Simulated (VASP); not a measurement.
Runs of VASP 6.6.1 on NbN. The structure is that of space group Fm-3m (No. 225), or close to it. The cells are those of the table. 

| task | cell | cutoff (eV) | gap on the mesh (eV) | pressure (GPa) |
| --- | --- | --- | --- | --- |
| electric field gradients | a = 3.041 Å, angles 60.0°, 2 atoms | 520 | none | (b) |
| single point | a = 3.083 Å, angles 60.0°, 2 atoms | 600 | none | (a) |
| single point | a = 3.164 Å, angles 60.0°, 2 atoms | 600 | none | -10.9 |
| electric field gradients | a = 3.103 Å, angles 60.0°, 2 atoms | 520 | none | 6.5 |
| single point | a = 3.041 Å, angles 60.0°, 2 atoms | 600 | none | 29.9 |

Alike in all rows: level PBE; potentials or basis VASP PAW PBE potentials, release 64 (Nb_sv, N); no spin polarisation; k mesh 13 × 13 × 13; smearing fermi-dirac 0.08 eV.

Question: Fill in the values left out.

Answer: (a) 13.5; (b) 30.0.

Caveats: the cell stands under pressure (at least some runs); the cell stands under tension (at least some runs).

A k mesh can miss the band edges, and the runs leave out spin-orbit coupling on Nb.

A gap of «none» marks levels without a gap at the run's occupations.

Cost: 5 timed runs behind this (inputs of 2 atoms) needed 13 to 26 s of wall time each (median 15 s), on one MPI rank of Intel Xeon Platinum 8488C (Sapphire Rapids). Launch command: `mpirun -np 1 vasp_std > vasp.out`. The hosts were shared with other jobs.
